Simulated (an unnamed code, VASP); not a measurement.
# B4AsN3: VASP beside the unnamed code

The input POSCAR:

```
B4AsN3
1.0
    4.6107635508     -1.3875484992     -0.0190970965
    4.6107635508      1.3875484992     -0.0190970965
   -0.8580009139      0.0000000000      4.8043984574
N As B
3 1 4
Direct
    0.0097468118      0.0097468118      0.0171067164
    0.4952585931      0.4952585931      0.4823497842
    0.7473539424      0.7473539424      0.2518347822
    0.2509323528      0.2509323528      0.7496190639
    0.4641930062      0.4641930062      0.8258479657
    0.9303721096      0.9303721096      0.3142450551
    0.1829161110      0.1829161110      0.1001100729
    0.6692270731      0.6692270731      0.5088865596
```

Contents of INCAR.step1:

```
PREC = Accurate
ENCUT = 520
ISMEAR = -1
SIGMA = 0.02
LREAL = F
LASPH = T
NELM = 80
NBANDS = 26
GGA = PE
ALGO = Normal
EDIFF = 1E-4
LWAVE = T
LCHARG = F
```

File INCAR.step2:

```
PREC = Accurate
ENCUT = 520
EDIFF = 1E-6
ISMEAR = -1
SIGMA = 0.02
LREAL = F
LASPH = T
NELM = 80
ALGO = Normal
ISIF = 2
LWAVE = F
LCHARG = F
METAGGA = R2SCAN
LMIXTAU = T
NBANDS = 26
ISTART = 1
```

The input KPOINTS:

```
Automatic mesh
0
Gamma
  10 10 6
```

Input for the unnamed code:

```yaml
crystal:
  lattice:
    - [4.6107635508, -1.3875484992, -0.0190970965]
    - [4.6107635508, 1.3875484992, -0.0190970965]
    - [-0.8580009139, 0.0, 4.8043984574]
  atoms:
    - { symbol: "N", position: [0.0097468118, 0.0097468118, 0.0171067164] }
    - { symbol: "N", position: [0.4952585931, 0.4952585931, 0.4823497842] }
    - { symbol: "N", position: [0.7473539424, 0.7473539424, 0.2518347822] }
    - { symbol: As, position: [0.2509323528, 0.2509323528, 0.7496190639] }
    - { symbol: B, position: [0.4641930062, 0.4641930062, 0.8258479657] }
    - { symbol: B, position: [0.9303721096, 0.9303721096, 0.3142450551] }
    - { symbol: B, position: [0.182916111, 0.182916111, 0.1001100729] }
    - { symbol: B, position: [0.6692270731, 0.6692270731, 0.5088865596] }
kpoints:
  mp_grid: { grid: [10, 10, 6] }
  band_path:
    path:
      - [0.0, 0.0, 0.0]
      - [-0.2733974267, 0.2733974267, 0.0]
      - [0.2733974267, 0.7266025733, 0.0]
      - [0.5, 0.5, 0.0]
      - [0.5, 0.5, -0.5]
      - [0.2654449349, 0.7345550651, -0.5]
      - [-0.2654449349, 0.2654449349, -0.5]
      - [0.0, 0.0, -0.5]
      - [0.0, 0.5, -0.5]
    npoints: 1
hamiltonian:
  xc: r2scan
scf:
  occupations: { method: fermi_dirac, width: 0.02 }
  n_extra_bands: 6
output:
  forces: true
  stress: true
  eigenvalues: true
```

Alike in both runs: task single point; functional r2SCAN; k mesh 10 × 10 × 6; occupations fermi-dirac, width 0.02 eV; no spin polarisation.

```csv
,VASP,unnamed code
version,VASP 6.6.1,unnamed code
potentials or method,"VASP PAW PBE potentials, release 64 (N, As, B)","plane waves, PAW"
plane-wave cutoff (eV),520,500
valence electrons in the cell,32,42
```

```tsv
	VASP	unnamed code	unnamed code less VASP
pressure (GPa)	1.1	0.0	-1.09
traceless stress, the component that is largest in VASP (GPa)	-0.12	-0.06	+0.057
rms of the force components (eV/Å)	0.034	0.003	-0.0310
```

VASP's potentials were made for PBE, not for r2SCAN. Atom by atom the forces differ by 0.032 eV/Å (rms over components). VASP's potentials hold 32 valence electrons a cell and the unnamed code's 42, so a difference there can come from the potentials and not from the codes.

Cost of the runs:

- unnamed code: 22 s of wall time on 4 threads of an Arm Neoverse V1, started by `dft run input.yaml --threads 4 --pin off --max-ram 6451MiB --backend cpu --events-out ev --progress --plain --runs-dir out`.

Each time is that of a single run on a host shared with other jobs, which can slow it. A time includes anything else that the run computed. The unnamed code was a development build.
